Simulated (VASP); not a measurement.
# Te2Mo (Pmn2_1) in VASP: single point with PBE+D3(BJ)

Aim: the single point of Te2Mo with PBE+D3(BJ).

Everything below comes from runs of VASP 6.6.1. Logs are shortened: lines on timing, memory, paths and dates and some standing lists are left out, and cuts for length are marked.

### 1 The cell of the first run

It takes space group Pmn2_1 (No. 31, orthorhombic). The conventional cell has a = 3.470 Å, b = 6.332 Å, c = 13.274 Å, α = 90.00°, β = 90.00°, γ = 90.00°. Te (site symmetry m) has 3 Mo at 2.79 to 2.80 Å and 10 Te at 3.45 to 3.71 Å within 3.8 Å. Within 3.8 Å of Te (site symmetry m) lie 3 Mo at 2.70 to 2.71 Å and 9 Te at 3.47 to 3.72 Å. Te (site symmetry m) has 3 Mo at 2.78 to 2.80 Å and 10 Te at 3.45 to 3.68 Å within 3.7 Å. Within 3.8 Å of Te (site symmetry m) lie 3 Mo at 2.70 to 2.71 Å and 9 Te at 3.47 to 3.72 Å. Mo (site symmetry m) has 6 Te at 2.71 to 2.80 Å and 4 Mo at 2.88 to 3.47 Å within 3.6 Å. Mo (site symmetry m) has 6 Te at 2.70 to 2.80 Å and 4 Mo at 2.88 to 3.47 Å within 3.6 Å.

### 2 Single point, PBE+D3(BJ)

Contents of INCAR:

```
PREC     = Accurate       # precision mode
ENCUT    = 500            # plane-wave cutoff, eV
EDIFF    = 1E-6           # SCF threshold, eV
ISMEAR   = 0              # smearing method
SIGMA    = 0.1            # smearing width, eV
LREAL    = F              # projectors in reciprocal space
LASPH    = T              # aspherical terms in the spheres
NELM     = 120            # most SCF steps
ALGO     = Normal         # electronic algorithm
ISIF     = 2              # what is computed and relaxed
LWAVE    = F              # write WAVECAR
LCHARG   = T              # write CHGCAR
GGA      = PE             # functional
IVDW     = 12             # dispersion correction
LELF     = T              # ELF
LVHAR    = T            
NBANDS   = 64             # bands
GGA_COMPAT= F
```

Contents of KPOINTS:

```
Automatic mesh
0
Gamma
  10 6 4
```

Contents of POSCAR:

```
Te2Mo
1.0
    3.4703394888      0.0000000000      0.0000000000
    0.0000000000      6.3320708759      0.0000000000
    0.0000000000      0.0000000000     13.2735651384
Te Mo
8 4
Direct
    0.5000000000      0.7144379106      0.9003262481
    0.0000000000      0.2855620894      0.4003262481
    0.0000000000      0.6398486517      0.6625899390
    0.5000000000      0.3601513483      0.1625899390
    0.5000000000      0.1429075267      0.6140311854
    0.0000000000      0.8570924733      0.1140311854
    0.0000000000      0.2070178687      0.8523903879
    0.5000000000      0.7929821313      0.3523903879
    0.0000000000      0.4667047772      0.0147257786
    0.5000000000      0.5332952228      0.5147257786
    0.5000000000      0.1045192262      0.0001364610
    0.0000000000      0.8954807738      0.5001364610
```

Potentials or basis: VASP PAW PBE potentials, release 64 (Te, Mo_sv).

The run is started by

```sh
> cat potpaw_PBE.64/Te/POTCAR potpaw_PBE.64/Mo_sv/POTCAR > POTCAR
> mpirun -np 1 vasp_std > vasp.out
```

OUTCAR:

```text
PREC = Accurate
   ENCUT = 500
   EDIFF = 1E-6
   ISMEAR = 0
   LREAL = F
   LASPH = T
   NELM = 120
   ISIF = 2
   GGA = PE
   IVDW = 12
 IVDW          = 12

 ion  position               nearest neighbor table
   1  0.500  0.714  0.900-   9 2.79   9 2.79  11 2.80   6 3.45   6 3.45   7 3.63   7 3.63   3 3.63
                             3 3.63
   2  0.000  0.286  0.400-  10 2.79  10 2.79  12 2.80   5 3.45   5 3.45   8 3.63   8 3.63   4 3.63
                             4 3.63
   3  0.000  0.640  0.663-  12 2.70  10 2.71  10 2.71   1 3.63   1 3.63   5 3.65   5 3.65
   4  0.500  0.360  0.163-  11 2.70   9 2.71   9 2.71   2 3.63   2 3.63   6 3.65   6 3.65
   5  0.500  0.143  0.614-  12 2.78  12 2.78  10 2.80   2 3.45   2 3.45   7 3.63   7 3.63   3 3.65
                             3 3.65
   6  0.000  0.857  0.114-  11 2.78  11 2.78   9 2.80   1 3.45   1 3.45   8 3.63   8 3.63   4 3.65
                             4 3.65
   7  0.000  0.207  0.852-  11 2.70  11 2.70   9 2.71   1 3.63   1 3.63   5 3.63   5 3.63
   8  0.500  0.793  0.352-  12 2.70  12 2.70  10 2.71   2 3.63   2 3.63   6 3.63   6 3.63
   9  0.000  0.467  0.015-   4 2.71   4 2.71   7 2.71   1 2.79   1 2.79   6 2.80  11 2.88  11 2.88

  10  0.500  0.533  0.515-   3 2.71   3 2.71   8 2.71   2 2.79   2 2.79   5 2.80  12 2.88  12 2.88

  11  0.500  0.105  0.000-   4 2.70   7 2.70   7 2.70   6 2.78   6 2.78   1 2.80   9 2.88   9 2.88

  12  0.000  0.895  0.500-   3 2.70   8 2.70   8 2.70   5 2.78   5 2.78   2 2.80  10 2.88  10 2.88

  LATTYP: Found a simple orthorhombic cell.
 ALAT       =     3.4703394888
 B/A-ratio  =     1.8246257740
 C/A-ratio  =     3.8248607035

  Lattice vectors:

 A1 = (   3.4703394888,   0.0000000000,   0.0000000000)
 A2 = (   0.0000000000,   6.3320708759,   0.0000000000)
 A3 = (   0.0000000000,   0.0000000000,  13.2735651384)

Analysis of symmetry for initial positions (statically):
=====================================================================
 Subroutine PRICEL returns:
 Original cell was already a primitive cell.

 Routine SETGRP: Setting up the symmetry group for a
 simple orthorhombic supercell.

 Subroutine GETGRP returns: Found  4 space group operations
 (whereof  2 operations were pure point group operations)
 out of a pool of  8 trial point group operations.

The static configuration has the point symmetry C_1h.
 The point group associated with its full space group is C_2v.

Analysis of symmetry for dynamics (positions and initial velocities):
=====================================================================
 Subroutine PRICEL returns:
 Original cell was already a primitive cell.

 Routine SETGRP: Setting up the symmetry group for a
 simple orthorhombic supercell.

 Subroutine GETGRP returns: Found  4 space group operations
 (whereof  2 operations were pure point group operations)
 out of a pool of  8 trial point group operations.

The dynamic configuration has the point symmetry C_1h.
 The point group associated with its full space group is C_2v.

 Subroutine INISYM returns: Found  4 space group operations
 (whereof  2 operations are pure point group operations),
 and found     1 'primitive' translations

----------------------------------------------------------------------------------------

                                     Primitive cell

  volume of cell :     291.6791

  direct lattice vectors                    reciprocal lattice vectors
     3.470339489  0.000000000  0.000000000     0.288156246  0.000000000  0.000000000
     0.000000000  6.332070876  0.000000000     0.000000000  0.157926217  0.000000000
     0.000000000  0.000000000 13.273565138     0.000000000  0.000000000  0.075337710

  length of vectors
     3.470339489  6.332070876 13.273565138     0.288156246  0.157926217  0.075337710

  position of ions in fractional coordinates (direct lattice)
     0.500000000  0.714437911  0.900326248
     0.000000000  0.285562089  0.400326248
     0.000000000  0.639848652  0.662589939
     0.500000000  0.360151348  0.162589939
     0.500000000  0.142907527  0.614031185
     0.000000000  0.857092473  0.114031185
     0.000000000  0.207017869  0.852390388
     0.500000000  0.792982131  0.352390388
     0.000000000  0.466704777  0.014725779
[... 26 lines left out ...]

 Generating k-lattice:

  Cartesian coordinates                     Fractional coordinates (reciprocal lattice)
     0.028815625  0.000000000  0.000000000     0.100000000  0.000000000  0.000000000
     0.000000000  0.026321036  0.000000000     0.000000000  0.166666667  0.000000000
     0.000000000  0.000000000  0.018834427     0.000000000  0.000000000  0.250000000

  Length of vectors
     0.028815625  0.026321036  0.018834427

  Shift w.r.t. Gamma in fractional coordinates (k-lattice)
     0.000000000  0.000000000  0.000000000

 Subroutine IBZKPT returns following result:
 ===========================================

 Found     72 irreducible k-points:

 Following reciprocal coordinates:
            Coordinates               Weight
  0.000000  0.000000  0.000000      1.000000
  0.100000  0.000000  0.000000      2.000000
  0.200000  0.000000  0.000000      2.000000
  0.300000  0.000000  0.000000      2.000000
  0.400000  0.000000  0.000000      2.000000
  0.500000  0.000000  0.000000      1.000000
[... 16 lines left out ...]
  0.400000  0.500000  0.000000      2.000000
  0.500000  0.500000  0.000000      1.000000
 [... further k-points ...]
   k-points           NKPTS =     72   k-points in BZ     NKDIM =     72   number of bands    NBANDS=     64
   number of dos      NEDOS =    301   number of ions     NIONS =     12
   total plane-waves  NPLWV = 131712
   dimension x,y,z NGX =    28 NGY =   48 NGZ =   98
   dimension x,y,z NGXF=    56 NGYF=   96 NGZF=  196
   ions per type =               8   4
   NGX,Y,Z   is equivalent  to a cutoff of  13.41, 12.60, 12.27 a.u.
   NGXF,Y,Z  is equivalent  to a cutoff of  26.83, 25.20, 24.55 a.u.
 SYSTEM =  unknown system
   PREC   = accura    normal or accurate (medium, high low for compatibility)
   ISTART =      0    job   : 0-new  1-cont  2-samecut
   ICHARG =      2    charge: 1-file 2-atom 10-const
   ISPIN  =      1    spin polarized calculation?
   LNONCOLLINEAR =      F non collinear calculations
   LSORBIT =      F    spin-orbit coupling
   LASPH  =      T    aspherical Exc in radial PAW
   ENCUT  =  500.0 eV  36.75 Ry    6.06 a.u.   6.33 11.54 24.20*2*pi/ulx,y,z
   NELM   =    120;   NELMIN=  2; NELMDL= -5     # of ELM steps
   EDIFF  = 0.1E-05   stopping-criterion for ELM
   LREAL  =      F    real-space projection
   EDIFFG = 0.1E-04   stopping-criterion for IOM
   NSW    =      0    number of steps for IOM
   IBRION =     -1    ionic relax: 0-MD 1-quasi-New 2-CG
   NFREE  =      0    steps in history (QN), initial steepest desc. (CG)
   ISIF   =      2    stress and relaxation
   ISYM   =      2    0-nonsym 1-usesym 2-fastsym
   POTIM  = 0.5000    time-step for ionic-motion
   TEBEG  =    0.0;   TEEND  =   0.0 temperature during run
   PSTRESS=    0.0 pullay stress
   NELECT =     104.0000    total number of electrons
   NUPDOWN=      -1.0000    fix difference up-down
   EMIN   =  10.00;   EMAX   =-10.00  energy-range for DOS
   EFERMI =   0.00;   METHOD = LEGACY
   ISMEAR =     0;   SIGMA  =   0.10  broadening in eV -4-tet -1-fermi 0-gaus
   EFERMI_NEDOS =   21; number of points for ismear=-14 and -15
   IALGO  =     38    algorithm
   IMIX   =      4    mixing-type and parameters
     AMIX     =   0.40;   BMIX     =  1.00
     AMIX_MAG =   1.60;   BMIX_MAG =  1.00
  volume/ion in A,a.u.               =      24.31       164.03
  Fermi-wavevector in a.u.,A,eV,Ry     =   1.160872  2.193729 18.335521  1.347623
  Thomas-Fermi vector in A             =   2.297450
   LORBIT       =      0    0 simple, 1 ext, 2 COOP (PROOUT), +10 PAW based schemes
   GGA     = PE    functional components
   LHFCALC =     F    Hartree Fock is set to
   AEXX    =    0.0000 exact exchange contribution
   IVDW    =    12    specifies the selected vdW correction
   LEPSILON=     F    determine dielectric tensor
   LRPA    =     F    only Hartree local field effects (RPA)
 non-spin polarized calculation
 Gauss-broadening in eV      SIGMA  =   0.10
  energy-cutoff  :      500.00
  volume of cell :      291.68
 maximum number of plane-waves:      7448
 NGX is ok and might be reduce to    28
   NGX = 13   NGY = 23   NGZ = 49

 number of electron     103.9999996 magnetization

 Free energy of the ion-electron system (eV)
  ---------------------------------------------------
  ext. energy  EPLUGINS =         0.00000000
  ---------------------------------------------------
  free energy    TOTEN  =       -71.60947270 eV

  energy without entropy =      -71.58874069  energy(sigma->0) =      -71.59910670

 E-fermi :   8.8705     XC(G=0): -10.6087

 val. band max:        8.8635147343   @ k =   0.0000   0.3333   0.2500
 cond. band min:       8.8769132704   @ k =   0.3000   0.0000   0.0000
 fundamental gap:      0.0133985362
 Fermi energy:         8.8705194015

 k-point     1 :       0.0000    0.0000    0.0000
  band No.  band energies     occupation
      1     -52.2674      2.00000
      2     -52.2674      2.00000
      3     -52.2063      2.00000
      4     -52.2063      2.00000
      5     -26.5363      2.00000
      6     -26.5363      2.00000
[... 1597 lines left out ...]
     63      11.0797      0.00000
     64      11.0797      0.00000

 [... further k-points ...]

------------------------ aborting loop because EDIFF is reached ----------------------------------------

 Edisp (eV)   -6.61082

 E8    (eV) :    -3.0475

  FORCE on cell =-STRESS in cart. coord.  units (eV):
  Direction    XX          YY          ZZ          XY          YZ          ZX
  --------------------------------------------------------------------------------------
  -------------------------------------------------------------------------------------
  Total      -0.00646     0.07555    -0.00410     0.00000     0.00000     0.00000
  in kB      -0.03549     0.41497    -0.02254     0.00000     0.00000     0.00000
  external pressure =        0.12 kB  Pullay stress =        0.00 kB

 VOLUME and BASIS-vectors are now :
 -----------------------------------------------------------------------------
  energy-cutoff  :      500.00
  volume of cell :      291.68
      direct lattice vectors                 reciprocal lattice vectors
     3.470339489  0.000000000  0.000000000     0.288156246  0.000000000  0.000000000
     0.000000000  6.332070876  0.000000000     0.000000000  0.157926217  0.000000000
     0.000000000  0.000000000 13.273565138     0.000000000  0.000000000  0.075337710

 POSITION                                       TOTAL-FORCE (eV/Angst)
 -----------------------------------------------------------------------------------
      1.73517      4.52387     11.95054         0.000000     -0.001904     -0.009746
      0.00000      1.80820      5.31376         0.000000      0.001904     -0.009746
      0.00000      4.05157      8.79493         0.000000      0.003660      0.012350
      1.73517      2.28050      2.15815         0.000000     -0.003660      0.012350
      1.73517      0.90490      8.15038         0.000000     -0.000398      0.008731
      0.00000      5.42717      1.51360         0.000000      0.000398      0.008731
      0.00000      1.31085     11.31426         0.000000      0.001824     -0.011917
      1.73517      5.02122      4.67748         0.000000     -0.001824     -0.011917
      0.00000      2.95521      0.19546         0.000000      0.013255     -0.003918
      1.73517      3.37686      6.83225         0.000000     -0.013255     -0.003918
      1.73517      0.66182      0.00181         0.000000     -0.011586      0.004499
      0.00000      5.67025      6.63859         0.000000      0.011586      0.004499
 -----------------------------------------------------------------------------------
    total drift:                                0.000000      0.000000     -0.000903

  FREE ENERGIE OF THE ION-ELECTRON SYSTEM (eV)
  ---------------------------------------------------
  free  energy   TOTEN  =       -78.2202894483 eV

  energy  without entropy=      -78.1995574350  energy(sigma->0) =      -78.20992344
```

Wall time 45 min (1 thread of Oxide Virtual Turin-like, shared host); peak memory 0.94 GiB.

Results:

```
Free energy                : -78.2203 eV
Pressure                   : 0.0 GPa
Largest force              : 0.014 eV/Å
Band gap on the k mesh     : zero (bands 52 and 53 overlap by 0.46 eV)
Dispersion energy per atom : -0.551 eV
```

Forces on the atoms (eV/Å):
```
Te   0.000 -0.002 -0.010
Te   0.000  0.002 -0.010
Te   0.000  0.004  0.012
Te   0.000 -0.004  0.012
Te   0.000  0.000  0.009
Te   0.000  0.000  0.009
Te   0.000  0.002 -0.012
Te   0.000 -0.002 -0.012
Mo   0.000  0.013 -0.004
Mo   0.000 -0.013 -0.004
Mo   0.000 -0.012  0.004
Mo   0.000  0.012  0.004
```

Levels at points of the mesh, in eV from the Fermi level:
```
           k point  band 50  band 51  band 52  band 53  band 54  band 55
(0.00, 0.00, 0.00)    -0.28     0.05     0.34     0.39     0.61     0.75
(0.50, 0.00, 0.00)    -1.70    -1.44    -1.44     0.90     0.90     1.09
(0.00, 0.50, 0.00)    -0.95    -0.65    -0.42    -0.12    -0.09     0.69
(0.50, 0.50, 0.00)    -1.17    -1.09    -1.09     0.93     0.93     0.97
(0.00, 0.00, 0.50)    -0.16     0.14     0.14     0.46     0.46     0.83
(0.50, 0.00, 0.50)    -1.65    -1.55    -1.55     0.87     0.87     1.07
(0.00, 0.50, 0.50)    -0.98    -0.46    -0.46    -0.05    -0.05     0.74
(0.50, 0.50, 0.50)    -1.17    -1.08    -1.08     0.90     0.90     1.00
```

Caveat: spin-orbit coupling is left out, which moves the levels of the heavy elements.
